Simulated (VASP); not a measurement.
Cl, 2 atoms in the cell. It takes space group Fd-3m (No. 227, cubic). The conventional cell has a = 4.878 Å, b = 4.878 Å, c = 4.878 Å, α = 90.00°, β = 90.00°, γ = 90.00°. Within 2.8 Å of Cl (site symmetry -43m) lie 4 Cl at 2.11 Å. 

| Quantity | Value |
| --- | --- |
| Program | VASP 6.6.1 |
| Task | single point |
| Functional | PBEsol |
| Potentials or basis | VASP PAW PBE potentials, release 64 (Cl) |
| Cutoff | 500 eV |
| k mesh | 13 × 13 × 13 |
| Occupations | fermi-dirac, width 0.05 eV |
| Spin | no spin polarisation |
| Dipole correction | no |
| Further INCAR settings | ALGO = Normal; EDIFF = 1e-06; NBANDS = 14 |

Potentials or basis: VASP PAW PBE potentials, release 64 (Cl).

The run is started by

```sh
$ cat potpaw_PBE.64/Cl/POTCAR > POTCAR
$ mpirun -np 1 vasp_std > vasp.out
```

Hardware: 1 thread of Intel Xeon 8481C, on a shared host.

Task: Estimate the wall time of this run.

Result: It took 26 s on 1 thread of Intel Xeon 8481C (shared host), peak memory 0.16 GiB. Counts: scf iterations 10, k points 84.
